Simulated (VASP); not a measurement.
Runs of VASP 6.6.1 on Cl2O (antifluorite type). The structure is that of space group Fm-3m (No. 225), or close to it. The cells are those of the table. 

```csv
cell,k mesh,cutoff (eV),gap on the mesh (eV),pressure (GPa)
"a = 4.341 Å, angles 60.0°, 3 atoms",11 × 11 × 11,520,none,-2.2
"a = 4.313 Å, angles 60.0°, 3 atoms",11 × 11 × 11,520,none,-1.6
"a = 4.341 Å, angles 60.0°, 3 atoms",31 × 31 × 31,600,none,-2.2
"a = 4.200 Å, angles 60.0°, 3 atoms",11 × 11 × 11,520,none,(a)
"a = 4.170 Å, angles 60.0°, 3 atoms",11 × 11 × 11,520,none,2.8
```

Alike in all rows: task single point; level PBE; potentials or basis VASP PAW PBE potentials, release 64 (Cl, O); no spin polarisation; smearing fermi-dirac 0.0612256 eV.

Question: Estimate the missing entries.

Answer: (a) 1.8.

A gap of «none» marks levels without a gap at the run's occupations.

Cost: 5 timed runs behind this (PBE single point; inputs of 3 atoms) took 46 s to 30 min of wall time each (median 53 s), on one MPI rank of Intel Xeon Platinum 8488C (Sapphire Rapids) or virtual AMD Turin. The hosts were shared with other jobs, which can slow a run.
